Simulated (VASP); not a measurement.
# AcSb (P-6m2) in VASP: a series of runs

AcSb is run at these levels: PBE; tasks: single point, relaxation of shape and atoms at fixed volume.

All numbers are computed with VASP 6.6.1; they aren't measurements. Logs are shortened: lines on timing, memory, paths and dates and some standing lists are left out, and cuts for length are marked.

## (1) The cell of the first run

Symmetry: P-6m2, No. 187, hexagonal system. The conventional cell has a = 4.601 Å, b = 4.601 Å, c = 4.491 Å, α = 90.00°, β = 90.00°, γ = 120.00°. Within 4.7 Å of Ac (site symmetry -6m2) lie 6 Sb at 3.48 Å and 8 Ac at 4.49 to 4.60 Å. Within 4.7 Å of Sb (site symmetry -6m2) lie 6 Ac at 3.48 Å and 8 Sb at 4.49 to 4.60 Å.

## (2) Single point, PBE

INCAR

```
SYSTEM = AcSb
PREC = Accurate ; ENCUT = 520
EDIFF = 1E-6 ; ISMEAR = 0
SIGMA = 0.05 ; LREAL = .False.
LASPH = .True. ; NELM = 100
ALGO = Fast ; ISIF = 2
LWAVE = .False. ; LCHARG = .False.
GGA = PE ; NBANDS = 15
```

KPOINTS

```
regular mesh
0
Gamma
  6 6 4
  0 0 0
```

POSCAR

```
AcSb
1.0
    4.6012974776      0.0000000000      0.0000000000
   -2.3006487387      3.9848405059      0.0000000000
    0.0000000000      0.0000000000      4.4906383708
Ac Sb
1 1
Direct
    0.0000000000      0.0000000000      0.0000000000
    0.6666666667      0.3333333333      0.5000000000
```

Potentials or basis: VASP PAW PBE potentials, release 64 (Ac, Sb).

Command:

```
$ cat potpaw_PBE.64/Ac/POTCAR potpaw_PBE.64/Sb/POTCAR > POTCAR
$ mpirun -np 1 vasp_std > vasp.out
```

OUTCAR:

```text
SYSTEM = AcSb
   PREC = Accurate
   ENCUT = 520
   EDIFF = 1E-6
   ISMEAR = 0
   LREAL = .False.
   LASPH = .True.
   NELM = 100
   ISIF = 2
   GGA = PE

 ion  position               nearest neighbor table
   1  0.000  0.000  0.000-   2 3.48   2 3.48   2 3.48   2 3.48   2 3.48   2 3.48
   2  0.667  0.333  0.500-   1 3.48   1 3.48   1 3.48   1 3.48   1 3.48   1 3.48

  LATTYP: Found a hexagonal cell.
 ALAT       =     4.6012974776
 C/A-ratio  =     0.9759504559

  Lattice vectors:

 A1 = (   4.6012974776,   0.0000000000,   0.0000000000)
 A2 = (  -2.3006487387,   3.9848405059,   0.0000000000)
 A3 = (   0.0000000000,   0.0000000000,   4.4906383708)

Analysis of symmetry for initial positions (statically):
=====================================================================
 Subroutine PRICEL returns:
 Original cell was already a primitive cell.

 Routine SETGRP: Setting up the symmetry group for a
 hexagonal supercell.

 Subroutine GETGRP returns: Found 12 space group operations
 (whereof 12 operations were pure point group operations)
 out of a pool of 24 trial point group operations.

The static configuration has the point symmetry D_3h.

Analysis of symmetry for dynamics (positions and initial velocities):
=====================================================================
 Subroutine PRICEL returns:
 Original cell was already a primitive cell.

 Routine SETGRP: Setting up the symmetry group for a
 hexagonal supercell.

 Subroutine GETGRP returns: Found 12 space group operations
 (whereof 12 operations were pure point group operations)
 out of a pool of 24 trial point group operations.

The dynamic configuration has the point symmetry D_3h.

 Subroutine INISYM returns: Found 12 space group operations
 (whereof 12 operations are pure point group operations),
 and found     1 'primitive' translations

----------------------------------------------------------------------------------------

                                     Primitive cell

  volume of cell :      82.3378

  direct lattice vectors                    reciprocal lattice vectors
     4.601297478  0.000000000  0.000000000     0.217330004  0.125475536  0.000000000
    -2.300648739  3.984840506  0.000000000     0.000000000  0.250951073  0.000000000
     0.000000000  0.000000000  4.490638371     0.000000000  0.000000000  0.222685489

  length of vectors
     4.601297478  4.601297477  4.490638371     0.250951073  0.250951073  0.222685489

  position of ions in fractional coordinates (direct lattice)
     0.000000000  0.000000000  0.000000000
     0.666666667  0.333333333  0.500000000

  ion indices of the primitive-cell ions
   primitive index   ion index
                 1           1
                 2           2

----------------------------------------------------------------------------------------

 KPOINTS: regular mesh

Automatic generation of k-mesh.
 Grid dimensions read from file:
 generate k-points for:    6    6    4

 Generating k-lattice:

  Cartesian coordinates                     Fractional coordinates (reciprocal lattice)
     0.036221667  0.020912589  0.000000000     0.166666667  0.000000000  0.000000000
     0.000000000  0.041825179  0.000000000     0.000000000  0.166666667  0.000000000
     0.000000000  0.000000000  0.055671372     0.000000000  0.000000000  0.250000000

  Length of vectors
     0.041825179  0.041825179  0.055671372

  Shift w.r.t. Gamma in fractional coordinates (k-lattice)
     0.000000000  0.000000000  0.000000000

 Subroutine IBZKPT returns following result:
 ===========================================

 Found     21 irreducible k-points:

 Following reciprocal coordinates:
            Coordinates               Weight
  0.000000  0.000000  0.000000      1.000000
  0.166667 -0.000000  0.000000      6.000000
  0.333333 -0.000000  0.000000      6.000000
  0.500000 -0.000000  0.000000      3.000000
  0.166667  0.166667  0.000000      6.000000
  0.333333  0.166667  0.000000     12.000000
[... 13 lines left out ...]
  0.333333  0.166667  0.500000     12.000000
  0.333333  0.333333  0.500000      2.000000
   k-points           NKPTS =     21   k-points in BZ     NKDIM =     21   number of bands    NBANDS=     15
   number of dos      NEDOS =    301   number of ions     NIONS =      2
   total plane-waves  NPLWV =  46656
   dimension x,y,z NGX =    36 NGY =   36 NGZ =   36
   dimension x,y,z NGXF=    72 NGYF=   72 NGZF=   72
   ions per type =               1   1
   NGX,Y,Z   is equivalent  to a cutoff of  13.01, 13.01, 13.33 a.u.
   NGXF,Y,Z  is equivalent  to a cutoff of  26.01, 26.01, 26.65 a.u.
 SYSTEM =  AcSb
   PREC   = accura    normal or accurate (medium, high low for compatibility)
   ISTART =      0    job   : 0-new  1-cont  2-samecut
   ICHARG =      2    charge: 1-file 2-atom 10-const
   ISPIN  =      1    spin polarized calculation?
   LNONCOLLINEAR =      F non collinear calculations
   LSORBIT =      F    spin-orbit coupling
   LASPH  =      T    aspherical Exc in radial PAW
   ENCUT  =  520.0 eV  38.22 Ry    6.18 a.u.   8.56  8.56  8.35*2*pi/ulx,y,z
   NELM   =    100;   NELMIN=  2; NELMDL= -5     # of ELM steps
   EDIFF  = 0.1E-05   stopping-criterion for ELM
   LREAL  =      F    real-space projection
   EDIFFG = 0.1E-04   stopping-criterion for IOM
   NSW    =      0    number of steps for IOM
   IBRION =     -1    ionic relax: 0-MD 1-quasi-New 2-CG
   NFREE  =      0    steps in history (QN), initial steepest desc. (CG)
   ISIF   =      2    stress and relaxation
   ISYM   =      2    0-nonsym 1-usesym 2-fastsym
   POTIM  = 0.5000    time-step for ionic-motion
   TEBEG  =    0.0;   TEEND  =   0.0 temperature during run
   PSTRESS=    0.0 pullay stress
   NELECT =      16.0000    total number of electrons
   NUPDOWN=      -1.0000    fix difference up-down
   EMIN   =  10.00;   EMAX   =-10.00  energy-range for DOS
   EFERMI =   0.00;   METHOD = LEGACY
   ISMEAR =     0;   SIGMA  =   0.05  broadening in eV -4-tet -1-fermi 0-gaus
   EFERMI_NEDOS =   21; number of points for ismear=-14 and -15
   IALGO  =     68    algorithm
   IMIX   =      4    mixing-type and parameters
     AMIX     =   0.40;   BMIX     =  1.00
     AMIX_MAG =   1.60;   BMIX_MAG =  1.00
  volume/ion in A,a.u.               =      41.17       277.82
  Fermi-wavevector in a.u.,A,eV,Ry     =   0.948233  1.791900 12.233621  0.899146
  Thomas-Fermi vector in A             =   2.076402
   LORBIT       =      0    0 simple, 1 ext, 2 COOP (PROOUT), +10 PAW based schemes
   GGA     = PE    functional components
   LHFCALC =     F    Hartree Fock is set to
   AEXX    =    0.0000 exact exchange contribution
   IVDW    =     0    specifies the selected vdW correction
   LEPSILON=     F    determine dielectric tensor
   LRPA    =     F    only Hartree local field effects (RPA)
 non-spin polarized calculation
 RMM-DIIS sequential band-by-band and
 Gauss-broadening in eV      SIGMA  =   0.05
  energy-cutoff  :      520.00
  volume of cell :       82.34
 maximum number of plane-waves:      2260
 NGX is ok and might be reduce to    36
   NGX = 17   NGY = 17   NGZ = 17

 number of electron      16.0000000 magnetization

 Free energy of the ion-electron system (eV)
  ---------------------------------------------------
  ext. energy  EPLUGINS =         0.00000000
  ---------------------------------------------------
  free energy    TOTEN  =       -10.11510755 eV

  energy without entropy =      -10.11500164  energy(sigma->0) =      -10.11505460

 E-fermi :   5.2266     XC(G=0):  -8.9180

 val. band max:        5.1483024966   @ k =   0.5000  -0.0000   0.0000
 cond. band min:       5.3142541266   @ k =   0.1667  -0.0000   0.0000
 fundamental gap:      0.1659516300
 Fermi energy:         5.2266279950

 k-point     1 :       0.0000    0.0000    0.0000
  band No.  band energies     occupation
      1     -30.3423      2.00000
      2      -9.9702      2.00000
      3      -9.9702      2.00000
      4      -9.8798      2.00000
      5      -3.5364      2.00000
      6       4.6405      2.00000
      7       4.6405      2.00000
      8       5.0193      2.00000
      9       5.3428      0.00101
     10       6.9132      0.00000
     11       8.6677      0.00000
     12       8.6677      0.00000
     13       8.7954      0.00000
     14       8.7954      0.00000
     15       9.6356      0.00000

 k-point     2 :       0.1667   -0.0000    0.0000
  band No.  band energies     occupation
      1     -30.3400      2.00000
      2     -10.0614      2.00000
      3      -9.9889      2.00000
      4      -9.8667      2.00000
      5      -3.3161      2.00000
      6       3.7896      2.00000
      7       4.7872      2.00000
      8       5.0163      2.00000
      9       5.3143      0.01320
     10       7.5898      0.00000
     11       8.2191      0.00000
     12       8.5574      0.00000
     13       8.6328      0.00000
     14       9.0915      0.00000
     15      10.0981      0.00000

 k-point     3 :       0.3333   -0.0000    0.0000
  band No.  band energies     occupation
      1     -30.3353      2.00000
      2     -10.2328      2.00000
      3     -10.0261      2.00000
      4      -9.8404      2.00000
      5      -2.8497      2.00000
      6       2.7738      2.00000
      7       4.5225      2.00000
      8       5.0458      2.00000
      9       5.5752      0.00000
     10       7.4547      0.00000
     11       8.3899      0.00000
     12       8.7294      0.00000
     13       8.9771      0.00000
     14       9.4794      0.00000
     15      10.2240      0.00000
[... 289 lines left out ...]
 k-point    20 :       0.3333    0.1667    0.5000
  band No.  band energies     occupation
      1     -30.3267      2.00000
      2     -10.1974      2.00000
      3     -10.0934      2.00000
      4     -10.0459      2.00000
      5      -2.6532      2.00000
      6       3.1098      2.00000
      7       3.1779      2.00000
      8       4.5829      2.00000
      9       6.1510      0.00000
     10       8.5725      0.00000
     11       8.7410      0.00000
     12       9.6092      0.00000
     13       9.6358      0.00000
     14      10.1094      0.00000
     15      10.1685      0.00000

 k-point    21 :       0.3333    0.3333    0.5000
  band No.  band energies     occupation
      1     -30.3256      2.00000
      2     -10.1632      2.00000
      3     -10.1254      2.00000
      4     -10.0773      2.00000
      5      -2.6718      2.00000
      6       2.8207      2.00000
      7       3.3640      2.00000
      8       4.8004      2.00000
      9       6.5866      0.00000
     10       7.7137      0.00000
     11       9.1133      0.00000
     12       9.5586      0.00000
     13       9.7873      0.00000
     14      10.1848      0.00000
     15      10.2127      0.00000

------------------------ aborting loop because EDIFF is reached ----------------------------------------

  FORCE on cell =-STRESS in cart. coord.  units (eV):
  Direction    XX          YY          ZZ          XY          YZ          ZX
  --------------------------------------------------------------------------------------
  -------------------------------------------------------------------------------------
  Total       -0.1918812     -0.1918812     -2.6425093     -0.0000000      0.0000000      0.0000000
  in kB       -3.7337368     -3.7337368    -51.4194905     -0.0000000      0.0000000      0.0000000
  external PRESSURE =     -19.6289880 kB  Pullay stress =       0.0000000 kB

 VOLUME and BASIS-vectors are now :
 -----------------------------------------------------------------------------
  energy-cutoff  :      520.00
  volume of cell :       82.34
      direct lattice vectors                 reciprocal lattice vectors
     4.601297478  0.000000000  0.000000000     0.217330004  0.125475536  0.000000000
    -2.300648739  3.984840506  0.000000000     0.000000000  0.250951073  0.000000000
     0.000000000  0.000000000  4.490638371     0.000000000  0.000000000  0.222685489

 POSITION                                       TOTAL-FORCE (eV/Angst)
 -----------------------------------------------------------------------------------
      0.00000      0.00000      0.00000        -0.000000      0.000000      0.000000
      2.30065      1.32828      2.24532         0.000000      0.000000      0.000000
 -----------------------------------------------------------------------------------
    total drift:                               -0.000000      0.000000     -0.000000

  FREE ENERGIE OF THE ION-ELECTRON SYSTEM (eV)
  ---------------------------------------------------
  free  energy   TOTEN  =       -10.1151075504 eV

  energy  without entropy=      -10.1150016409  energy(sigma->0) =      -10.11505460
```

Wall time 26 s (1 thread of Intel Xeon Platinum 8488C (Sapphire Rapids), shared host); peak memory 0.22 GiB.

What came out:

```
Free energy            : -10.1151 eV
Pressure               : -2.0 GPa
Band gap on the k mesh : 0.17 eV (least direct gap 0.24 eV)
```

Stress tensor (GPa, compression positive):
```
-0.37  0.00  0.00
 0.00 -0.37  0.00
 0.00  0.00 -5.14
```

Levels at points of the mesh, in eV from the valence-band top:
| k point | band 4 | band 5 | band 6 | band 7 | band 8 | band 9 | band 10 | band 11 | band 12 | band 13 |
| --- | --- | --- | --- | --- | --- | --- | --- | --- | --- | --- |
| (0.00, 0.00, 0.00) | -15.03 | -8.68 | -0.51 | -0.51 | -0.13 | 0.19 | 1.76 | 3.52 | 3.52 | 3.65 |
| (0.50, 0.00, 0.00) | -14.98 | -7.74 | -2.79 | -0.83 | 0.00 | 0.24 | 3.14 | 3.40 | 3.68 | 4.25 |
| (0.00, 0.00, 0.50) | -15.09 | -7.57 | -3.52 | -0.13 | -0.13 | 1.67 | 1.67 | 2.94 | 3.01 | 3.01 |
| (0.50, 0.00, 0.50) | -15.16 | -7.81 | -2.15 | -1.56 | -1.07 | 1.22 | 3.25 | 4.18 | 4.48 | 4.51 |

Caveat: spin-orbit coupling is left out, which moves the levels of the heavy elements.

## (3) Single point, PBE (40.77 Å³/atom)

This run uses another cell than the first one, of 40.77 Å³/atom.

INCAR

```
SYSTEM = AcSb
ALGO = Normal
EDIFF = 1E-6
ENCUT = 520
GGA = PE
ISIF = 2
ISMEAR = 0
LASPH = .TRUE.
LCHARG = .TRUE.
LELF = .TRUE.
LREAL = .FALSE.
LVHAR = .TRUE.
LWAVE = .FALSE.
NBANDS = 15
NELM = 100
PREC = Accurate
SIGMA = 0.05
```

KPOINTS

```
k-points
0
G
  6 6 4
  0 0 0
```

POSCAR

```
AcSb
1.0
    4.6799431608     -0.0000000001      0.0000000000
   -2.3399715803      4.0529496656      0.0000000000
    0.0000000000      0.0000000000      4.2992189822
Ac Sb
1 1
Direct
    0.0000000000      0.0000000000      0.0000000000
    0.6666666667      0.3333333333      0.5000000000
```

Potentials or basis: VASP PAW PBE potentials, release 64 (Ac, Sb).

Command:

```
$ cat potpaw_PBE.64/Ac/POTCAR potpaw_PBE.64/Sb/POTCAR > POTCAR
$ mpirun -np 1 vasp_std > vasp.out
```

It took 18 s on 1 thread of Intel Xeon Platinum 8488C (Sapphire Rapids), shared host; peak memory 0.21 GiB.

It converged, with:

```
Free energy            : -10.1701 eV
Pressure               : -1.1 GPa
Band gap on the k mesh : 0.04 eV (least direct gap 0.07 eV)
```

Levels at points of the mesh, in eV from the valence-band top:
| k point | band 4 | band 5 | band 6 | band 7 | band 8 | band 9 | band 10 | band 11 | band 12 | band 13 |
| --- | --- | --- | --- | --- | --- | --- | --- | --- | --- | --- |
| (0.00, 0.00, 0.00) | -15.12 | -8.94 | -0.94 | -0.94 | -0.16 | 0.32 | 1.41 | 3.35 | 3.35 | 3.59 |
| (0.50, 0.00, 0.00) | -15.07 | -8.02 | -3.04 | -0.68 | -0.35 | 0.04 | 3.16 | 3.32 | 3.74 | 3.77 |
| (0.00, 0.00, 0.50) | -15.22 | -7.70 | -3.68 | -0.57 | -0.57 | 1.52 | 1.52 | 2.63 | 2.63 | 2.93 |
| (0.50, 0.00, 0.50) | -15.27 | -8.03 | -2.39 | -1.69 | -1.46 | 1.16 | 3.12 | 3.96 | 4.24 | 4.26 |

Caveat: spin-orbit coupling is left out, which moves the levels of the heavy elements. A k mesh can miss the band edges.

## (4) Relaxation of shape and atoms at fixed volume, PBE (40.77 Å³/atom)

This run uses another cell than the first one, of 40.77 Å³/atom.

INCAR

```
PREC = Accurate ; ENCUT = 600
EDIFF = 1E-7 ; ISMEAR = 0
SIGMA = 0.05 ; LREAL = F
LASPH = T ; NELM = 100
ALGO = Normal ; ISIF = 4
LWAVE = F ; LCHARG = F
GGA = PE ; IBRION = 2
NSW = 60 ; EDIFFG = -0.01
```

KPOINTS

```
regular mesh
0
Gamma
  6 6 4
```

POSCAR

```
AcSb
1.0
    4.7013855483     -0.0000000001      0.0000000000
   -2.3506927740      4.0715193178      0.0000000000
    0.0000000000      0.0000000000      4.2600920928
Ac Sb
1 1
Direct
    0.0000000000      0.0000000000      0.0000000000
    0.6666666667      0.3333333333      0.5000000000
```

Command:

```
$ cat potpaw_PBE.64/Ac/POTCAR potpaw_PBE.64/Sb/POTCAR > POTCAR
$ mpirun -np 1 vasp_std > vasp.out
```

It took 48 s on 1 thread of Intel Xeon Platinum 8488C (Sapphire Rapids), shared host; peak memory 0.26 GiB.

It converged, with:

| Property | Result |
| --- | --- |
| Free energy | -10.1701 eV |
| Energy gained by relaxing | 0.6 meV/atom |
| Ionic steps | 3 |
| Pressure after relaxing | -1.1 GPa |
| Band gap on the k mesh | 0.03 eV (least direct gap 0.06 eV) |

Step by step:
```tsv
step	energy change (eV)	largest force (eV/Å)	pressure (GPa)	volume (Å³)
1	0.0000	0.0000	-1.08	81.55
2	-0.0008	0.0000	-1.08	81.55
3	-0.0011	0.0000	-1.10	81.55
```

Final structure:
```cif
data_structure
_symmetry_space_group_name_H-M 'P 1'
_symmetry_Int_Tables_number 1
_cell_length_a 4.6823
_cell_length_b 4.6823
_cell_length_c 4.2949
_cell_angle_alpha 90.000
_cell_angle_beta 90.000
_cell_angle_gamma 120.000
_cell_volume 81.55
loop_
_atom_site_label
_atom_site_type_symbol
_atom_site_fract_x
_atom_site_fract_y
_atom_site_fract_z
_atom_site_occupancy
Ac1 Ac 0.00000 0.00000 0.00000 1
Sb1 Sb 0.66667 0.33333 0.50000 1
```

Levels at points of the mesh, in eV from the valence-band top:
```tsv
k point	band 5	band 6	band 7	band 8	band 9	band 10	band 11	band 12
(0.00, 0.00, 0.00)	-8.95	-0.96	-0.96	-0.16	0.32	1.40	3.34	3.34
(0.50, 0.00, 0.00)	-8.03	-3.05	-0.68	-0.36	0.03	3.15	3.31	3.73
(0.00, 0.00, 0.50)	-7.71	-3.68	-0.58	-0.58	1.52	1.52	2.62	2.62
(0.50, 0.00, 0.50)	-8.04	-2.40	-1.70	-1.47	1.16	3.11	3.95	4.23
```

Caveat: spin-orbit coupling is left out, which moves the levels of the heavy elements. A k mesh can miss the band edges.

## (5) The runs side by side

```csv
task,cell,cutoff (eV),gap on the mesh (eV),pressure (GPa)
single point,"a = 4.601, b = 4.601, c = 4.491 Å, angles 90.0, 90.0, 120.0°, 2 atoms",520,0.17,-2.0
single point,"a = 4.680, b = 4.680, c = 4.299 Å, angles 90.0, 90.0, 120.0°, 2 atoms",520,0.04,-1.1
relaxation of shape and atoms at fixed volume,"relaxed from a = 4.701, b = 4.701, c = 4.260 Å, angles 90.0, 90.0, 120.0°, 2 atoms",600,0.03,-1.1
```

Alike in all rows: level PBE; potentials or basis VASP PAW PBE potentials, release 64 (Ac, Sb); no spin polarisation; k mesh 6 × 6 × 4; smearing gaussian 0.05 eV.

Caveats: spin-orbit coupling is left out, which moves the levels of the heavy elements.

Total energies depend on the potentials used, so only differences within one code and one set of settings carry meaning.
